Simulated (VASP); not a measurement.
# Zr7B (R-3m) in VASP: single point with PBE

Aim: the single point of Zr7B with PBE.

All numbers are computed with VASP 6.6.1; they aren't measurements. Logs are shortened: lines on timing, memory, paths and dates and some standing lists are left out, and cuts for length are marked.

## (1) The cell of the first run

Symmetry: R-3m, No. 166, trigonal system. Conventional cell: a = 6.177 Å, b = 6.177 Å, c = 15.081 Å, α = 90.00°, β = 90.00°, γ = 120.00°. Zr (site symmetry 2/m) has 10 Zr at 3.08 to 3.09 Å and 2 B at 3.09 Å within 4.1 Å. Within 4.1 Å of Zr (site symmetry 2/m) lie 10 Zr at 3.08 to 3.09 Å and 2 B at 3.08 Å. Zr (site symmetry -3m) has 12 Zr at 3.08 to 3.09 Å within 4.1 Å. B (site symmetry -3m) has 12 Zr at 3.08 to 3.09 Å within 4.1 Å.

The cell was generated, and may not be a known phase.

## (2) Single point, PBE

File INCAR:

```
PREC     = Accurate       # precision mode
ENCUT    = 500            # plane-wave cutoff, eV
EDIFF    = 1E-6           # SCF threshold, eV
ISMEAR   = 0              # smearing method
SIGMA    = 0.2            # smearing width, eV
LREAL    = F              # projectors in reciprocal space
LASPH    = T              # aspherical terms in the spheres
NELM     = 120            # most SCF steps
ALGO     = Normal         # electronic algorithm
ISIF     = 2              # what is computed and relaxed
LWAVE    = F              # write WAVECAR
LCHARG   = T              # write CHGCAR
GGA      = PE             # functional
LELF     = T              # ELF
LVHAR    = T            
NBANDS   = 54             # bands
GGA_COMPAT= F
```

File KPOINTS:

```
Automatic mesh
0
Gamma
  3 3 3
```

File POSCAR:

```
Zr7B
1.0
    3.0882681495      1.7830124454      5.0269923521
   -3.0882681495      1.7830124454      5.0269923521
    0.0000000000     -3.5660248970      5.0269923499
Zr B
7 1
Direct
    0.0000000000      0.0000000000      0.5000000000
    0.5000000000      0.0000000000      0.0000000000
    0.0000000000      0.5000000000      0.0000000000
    0.5000000000      0.5000000000      0.0000000000
    0.0000000000      0.5000000000      0.5000000000
    0.5000000000      0.0000000000      0.5000000000
    0.0000000000      0.0000000000      0.0000000000
    0.5000000000      0.5000000000      0.5000000000
```

Potentials or basis: VASP PAW PBE potentials, release 64 (Zr_sv, B).

Launch:

```sh
> cat potpaw_PBE.64/Zr_sv/POTCAR potpaw_PBE.64/B/POTCAR > POTCAR
> mpirun -np 1 vasp_std > vasp.out
```

OUTCAR:

```text
PREC = Accurate
   ENCUT = 500
   EDIFF = 1E-6
   ISMEAR = 0
   LREAL = F
   LASPH = T
   NELM = 120
   ISIF = 2
   GGA = PE

 ion  position               nearest neighbor table
   1  0.000  0.000  0.500-   5 3.08   6 3.08   5 3.08   6 3.08   7 3.08   7 3.08   3 3.09   3 3.09
                             2 3.09   2 3.09
   2  0.500  0.000  0.000-   4 3.08   7 3.08   4 3.08   7 3.08   6 3.08   6 3.08   3 3.09   3 3.09
                             1 3.09   1 3.09
   3  0.000  0.500  0.000-   4 3.08   7 3.08   7 3.08   4 3.08   5 3.08   5 3.08   2 3.09   2 3.09
                             1 3.09   1 3.09
   4  0.500  0.500  0.000-   2 3.08   3 3.08   2 3.08   3 3.08   7 3.09   7 3.09   6 3.09   5 3.09
                             5 3.09   6 3.09
   5  0.000  0.500  0.500-   1 3.08   1 3.08   3 3.08   3 3.08   6 3.09   6 3.09   7 3.09   7 3.09
                             4 3.09   4 3.09
   6  0.500  0.000  0.500-   1 3.08   1 3.08   2 3.08   2 3.08   5 3.09   5 3.09   4 3.09   7 3.09
                             4 3.09   7 3.09
   7  0.000  0.000  0.000-   2 3.08   3 3.08   3 3.08   2 3.08   1 3.08   1 3.08   4 3.09   4 3.09
                             5 3.09   5 3.09   6 3.09   6 3.09
   8  0.500  0.500  0.500-

  LATTYP: Found a trigonal (rhomboedric) cell.
 ALAT       =     6.1633745344
 COS(alpha) =     0.4978622396

  Lattice vectors:

 A1 = (   3.0882681495,   1.7830124454,   5.0269923521)
 A2 = (  -3.0882681495,   1.7830124454,   5.0269923521)
 A3 = (   0.0000000000,  -3.5660248970,   5.0269923499)

Analysis of symmetry for initial positions (statically):
=====================================================================
 Subroutine PRICEL returns:
 Original cell was already a primitive cell.

 Routine SETGRP: Setting up the symmetry group for a
 trigonal (rhombohedral) supercell.

 Subroutine GETGRP returns: Found 12 space group operations
 (whereof 12 operations were pure point group operations)
 out of a pool of 12 trial point group operations.

The static configuration has the point symmetry D_3d.

Analysis of symmetry for dynamics (positions and initial velocities):
=====================================================================
 Subroutine PRICEL returns:
 Original cell was already a primitive cell.

 Routine SETGRP: Setting up the symmetry group for a
 trigonal (rhombohedral) supercell.

 Subroutine GETGRP returns: Found 12 space group operations
 (whereof 12 operations were pure point group operations)
 out of a pool of 12 trial point group operations.

The dynamic configuration has the point symmetry D_3d.

 Subroutine INISYM returns: Found 12 space group operations
 (whereof 12 operations are pure point group operations),
 and found     1 'primitive' translations

----------------------------------------------------------------------------------------

                                     Primitive cell

  volume of cell :     166.0844

  direct lattice vectors                    reciprocal lattice vectors
     3.088268150  1.783012445  5.026992352     0.161903039  0.093474763  0.066308701
    -3.088268150  1.783012445  5.026992352    -0.161903039  0.093474763  0.066308701
     0.000000000 -3.566024897  5.026992350     0.000000000 -0.186949527  0.066308701

  length of vectors
     6.163374534  6.163374534  6.163374534     0.198360705  0.198360705  0.198360705

  position of ions in fractional coordinates (direct lattice)
     0.000000000  0.000000000  0.500000000
     0.500000000  0.000000000  0.000000000
     0.000000000  0.500000000  0.000000000
     0.500000000  0.500000000  0.000000000
     0.000000000  0.500000000  0.500000000
     0.500000000  0.000000000  0.500000000
     0.000000000  0.000000000  0.000000000
     0.500000000  0.500000000  0.500000000

  ion indices of the primitive-cell ions
   primitive index   ion index
                 1           1
                 2           2
                 3           3
                 4           4
                 5           5
                 6           6
                 7           7
                 8           8

----------------------------------------------------------------------------------------

 KPOINTS: Automatic mesh

Automatic generation of k-mesh.
 Grid dimensions read from file:
 generate k-points for:    3    3    3

 Generating k-lattice:

  Cartesian coordinates                     Fractional coordinates (reciprocal lattice)
     0.053967680  0.031158254  0.022102900     0.333333333 -0.000000000  0.000000000
    -0.053967680  0.031158254  0.022102900    -0.000000000  0.333333333  0.000000000
     0.000000000 -0.062316509  0.022102900     0.000000000  0.000000000  0.333333333

  Length of vectors
     0.066120235  0.066120235  0.066120235

  Shift w.r.t. Gamma in fractional coordinates (k-lattice)
     0.000000000  0.000000000  0.000000000

 Subroutine IBZKPT returns following result:
 ===========================================

 Found      6 irreducible k-points:

 Following reciprocal coordinates:
            Coordinates               Weight
  0.000000  0.000000  0.000000      1.000000
  0.333333  0.000000 -0.000000      6.000000
  0.333333  0.333333 -0.000000      6.000000
 -0.333333  0.333333  0.000000      6.000000
  0.333333  0.333333  0.333333      2.000000
 -0.333333  0.333333  0.333333      6.000000
   k-points           NKPTS =      6   k-points in BZ     NKDIM =      6   number of bands    NBANDS=     54
   number of dos      NEDOS =    301   number of ions     NIONS =      8
   total plane-waves  NPLWV = 110592
   dimension x,y,z NGX =    48 NGY =   48 NGZ =   48
   dimension x,y,z NGXF=    96 NGYF=   96 NGZF=   96
   ions per type =               7   1
   NGX,Y,Z   is equivalent  to a cutoff of  12.95, 12.95, 12.95 a.u.
   NGXF,Y,Z  is equivalent  to a cutoff of  25.89, 25.89, 25.89 a.u.
 SYSTEM =  unknown system
   PREC   = accura    normal or accurate (medium, high low for compatibility)
   ISTART =      0    job   : 0-new  1-cont  2-samecut
   ICHARG =      2    charge: 1-file 2-atom 10-const
   ISPIN  =      1    spin polarized calculation?
   LNONCOLLINEAR =      F non collinear calculations
   LSORBIT =      F    spin-orbit coupling
   LASPH  =      T    aspherical Exc in radial PAW
   ENCUT  =  500.0 eV  36.75 Ry    6.06 a.u.  11.24 11.24 11.24*2*pi/ulx,y,z
   NELM   =    120;   NELMIN=  2; NELMDL= -5     # of ELM steps
   EDIFF  = 0.1E-05   stopping-criterion for ELM
   LREAL  =      F    real-space projection
   EDIFFG = 0.1E-04   stopping-criterion for IOM
   NSW    =      0    number of steps for IOM
   IBRION =     -1    ionic relax: 0-MD 1-quasi-New 2-CG
   NFREE  =      0    steps in history (QN), initial steepest desc. (CG)
   ISIF   =      2    stress and relaxation
   ISYM   =      2    0-nonsym 1-usesym 2-fastsym
   POTIM  = 0.5000    time-step for ionic-motion
   TEBEG  =    0.0;   TEEND  =   0.0 temperature during run
   PSTRESS=    0.0 pullay stress
   NELECT =      87.0000    total number of electrons
   NUPDOWN=      -1.0000    fix difference up-down
   EMIN   =  10.00;   EMAX   =-10.00  energy-range for DOS
   EFERMI =   0.00;   METHOD = LEGACY
   ISMEAR =     0;   SIGMA  =   0.20  broadening in eV -4-tet -1-fermi 0-gaus
   EFERMI_NEDOS =   21; number of points for ismear=-14 and -15
   IALGO  =     38    algorithm
   IMIX   =      4    mixing-type and parameters
     AMIX     =   0.40;   BMIX     =  1.00
     AMIX_MAG =   1.60;   BMIX_MAG =  1.00
  volume/ion in A,a.u.               =      20.76       140.10
  Fermi-wavevector in a.u.,A,eV,Ry     =   1.319689  2.493851 23.695625  1.741579
  Thomas-Fermi vector in A             =   2.449569
   LORBIT       =      0    0 simple, 1 ext, 2 COOP (PROOUT), +10 PAW based schemes
   GGA     = PE    functional components
   LHFCALC =     F    Hartree Fock is set to
   AEXX    =    0.0000 exact exchange contribution
   IVDW    =     0    specifies the selected vdW correction
   LEPSILON=     F    determine dielectric tensor
   LRPA    =     F    only Hartree local field effects (RPA)
 non-spin polarized calculation
 Gauss-broadening in eV      SIGMA  =   0.20
  energy-cutoff  :      500.00
  volume of cell :      166.08
 maximum number of plane-waves:      4279
 NGX is ok and might be reduce to    48

 number of electron      87.0000002 magnetization

 Free energy of the ion-electron system (eV)
  ---------------------------------------------------
  ext. energy  EPLUGINS =         0.00000000
  ---------------------------------------------------
  free energy    TOTEN  =       -64.29195633 eV

  energy without entropy =      -64.11850736  energy(sigma->0) =      -64.20523184

 E-fermi :   8.9154     XC(G=0): -11.2373

 val. band max:        8.7468378937   @ k =   0.3333   0.3333  -0.0000
 cond. band min:       8.9532416653   @ k =   0.3333   0.0000  -0.0000
 fundamental gap:      0.2064037716
 Fermi energy:         8.9153628564

 k-point     1 :       0.0000    0.0000    0.0000
  band No.  band energies     occupation
      1     -39.6813      2.00000
      2     -39.5132      2.00000
      3     -39.5132      2.00000
      4     -39.5104      2.00000
      5     -39.4402      2.00000
      6     -39.4402      2.00000
[... 46 lines left out ...]
     53      11.5776      0.00000
     54      11.6179      0.00000

 k-point     2 :       0.3333    0.0000   -0.0000
  band No.  band energies     occupation
      1     -39.6377      2.00000
      2     -39.5521      2.00000
      3     -39.4952      2.00000
      4     -39.4933      2.00000
      5     -39.4586      2.00000
      6     -39.4580      2.00000
[... 46 lines left out ...]
     53      11.3060      0.00000
     54      11.3903      0.00000

 k-point     3 :       0.3333    0.3333   -0.0000
  band No.  band energies     occupation
      1     -39.6244      2.00000
      2     -39.5139      2.00000
      3     -39.5135      2.00000
      4     -39.5118      2.00000
      5     -39.4909      2.00000
      6     -39.4397      2.00000
[... 46 lines left out ...]
     53      10.6171      0.00000
     54      11.2559      0.00000

 k-point     4 :      -0.3333    0.3333    0.0000
  band No.  band energies     occupation
      1     -39.5813      2.00000
      2     -39.5694      2.00000
      3     -39.5202      2.00000
      4     -39.4945      2.00000
      5     -39.4706      2.00000
      6     -39.4575      2.00000
[... 46 lines left out ...]
     53      11.0751      0.00000
     54      11.3445      0.00000

 k-point     5 :       0.3333    0.3333    0.3333
  band No.  band energies     occupation
      1     -39.6371      2.00000
      2     -39.5499      2.00000
      3     -39.4952      2.00000
      4     -39.4952      2.00000
      5     -39.4586      2.00000
      6     -39.4586      2.00000
[... 46 lines left out ...]
     53      11.2844      0.00000
     54      11.2883      0.00000

 k-point     6 :      -0.3333    0.3333    0.3333
  band No.  band energies     occupation
      1     -39.5807      2.00000
      2     -39.5689      2.00000
      3     -39.5196      2.00000
      4     -39.4959      2.00000
      5     -39.4703      2.00000
      6     -39.4580      2.00000
[... 46 lines left out ...]
     53      11.0498      0.00000
     54      11.3205      0.00000

------------------------ aborting loop because EDIFF is reached ----------------------------------------

  FORCE on cell =-STRESS in cart. coord.  units (eV):
  Direction    XX          YY          ZZ          XY          YZ          ZX
  --------------------------------------------------------------------------------------
  -------------------------------------------------------------------------------------
  Total        0.0053697      0.0053697      0.2377030      0.0000000     -0.0000000      0.0000000
  in kB        0.0518006      0.0518006      2.2930652      0.0000000     -0.0000000      0.0000000
  external PRESSURE =       0.7988888 kB  Pullay stress =       0.0000000 kB

 VOLUME and BASIS-vectors are now :
 -----------------------------------------------------------------------------
  energy-cutoff  :      500.00
  volume of cell :      166.08
      direct lattice vectors                 reciprocal lattice vectors
     3.088268150  1.783012445  5.026992352     0.161903039  0.093474763  0.066308701
    -3.088268150  1.783012445  5.026992352    -0.161903039  0.093474763  0.066308701
     0.000000000 -3.566024897  5.026992350     0.000000000 -0.186949527  0.066308701

 POSITION                                       TOTAL-FORCE (eV/Angst)
 -----------------------------------------------------------------------------------
      0.00000     -1.78301      2.51350        -0.000000     -0.000000     -0.000000
      1.54413      0.89151      2.51350        -0.000000     -0.000000      0.000000
     -1.54413      0.89151      2.51350         0.000000      0.000000      0.000000
      0.00000      1.78301      5.02699        -0.000000     -0.000000      0.000000
     -1.54413     -0.89151      5.02699        -0.000000      0.000000      0.000000
      1.54413     -0.89151      5.02699         0.000000      0.000000     -0.000000
      0.00000      0.00000      0.00000        -0.000000      0.000000      0.000000
      0.00000     -0.00000      7.54049        -0.000000      0.000000      0.000000
 -----------------------------------------------------------------------------------
    total drift:                                0.000000     -0.000000      0.000000

  FREE ENERGIE OF THE ION-ELECTRON SYSTEM (eV)
  ---------------------------------------------------
  free  energy   TOTEN  =       -64.2919563256 eV

  energy  without entropy=      -64.1185073597  energy(sigma->0) =      -64.20523184
```

It took 64 s on 1 thread of Intel Xeon (Emerald Rapids), shared host; peak memory 0.32 GiB.

What came out:

- Free energy: -64.2920 eV
- Pressure: 0.1 GPa
- Band gap on the k mesh: zero (an odd number of electrons rules out a gap without spin polarisation)

Caveat: the k points lie up to 0.42 Å⁻¹ apart, too coarse for converged energies and pressures of a metal.

The gap in the log of VASP goes by the Fermi energy; the results here count the filled bands.